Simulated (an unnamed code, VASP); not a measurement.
Two plane-wave programs on NbC

INCAR

```
SYSTEM = NbC
PREC = Accurate
ENCUT = 600
EDIFF = 1E-6
ISMEAR = 1
SIGMA = 0.15
LREAL = .False.
LASPH = .True.
NELM = 120
ALGO = Normal
ISIF = 2
LWAVE = .False.
LCHARG = .False.
GGA = PS
NBANDS = 16
GGA_COMPAT = .False.
```

KPOINTS

```
regular mesh
0
Gamma
  13 13 13
  0 0 0
```

Contents of POSCAR:

```
NbC
1.0
    0.0000000000      2.2345500000      2.3462775000
    2.2345500000      0.0000000000      2.3462775000
    2.2345500000      2.2345500000      0.0000000000
Nb C
1 1
Direct
    0.0000000000      0.0000000000      0.0000000000
    0.5000000000      0.5000000000      0.5000000000
```

Input for the unnamed code:

```yaml
crystal:
  lattice:
    - [0.0, 2.23455, 2.3462775000000002]
    - [2.23455, 0.0, 2.3462775000000002]
    - [2.23455, 2.23455, 0.0]
  atoms:
    - { symbol: Nb, position: [0.0, 0.0, 0.0] }
    - { symbol: C, position: [0.5, 0.5, 0.5] }
basis:
  ecutwfc: 520.0
kpoints:
  mp_grid:
    grid: [13, 13, 13]
hamiltonian:
  xc: pbesol
  pseudopotentials:
    kind: paw
scf:
  occupations:
    method: cold
    width: 0.15
output:
  stress: true
```

Alike in both runs: task single point; functional PBEsol; k mesh 13 × 13 × 13; no spin polarisation.

|  | VASP | unnamed code |
| --- | --- | --- |
| version | VASP 6.6.1 | unnamed code |
| potentials or method | VASP PAW PBE potentials, release 64 (Nb_sv, C), cutoff 600 eV | plane waves, PAW |
| occupations | methfessel-paxton of order 1, width 0.15 eV | cold, width 0.15 eV |
| valence electrons in the cell | 17 | 17 |

```csv
,VASP,unnamed code,unnamed code less VASP
pressure (GPa),-16.4,-16.0,+0.38
"traceless stress, the component that is largest in VASP (GPa)",-14.06,-13.95,+0.106
```

VASP's potentials were made for PBE, not for PBEsol.
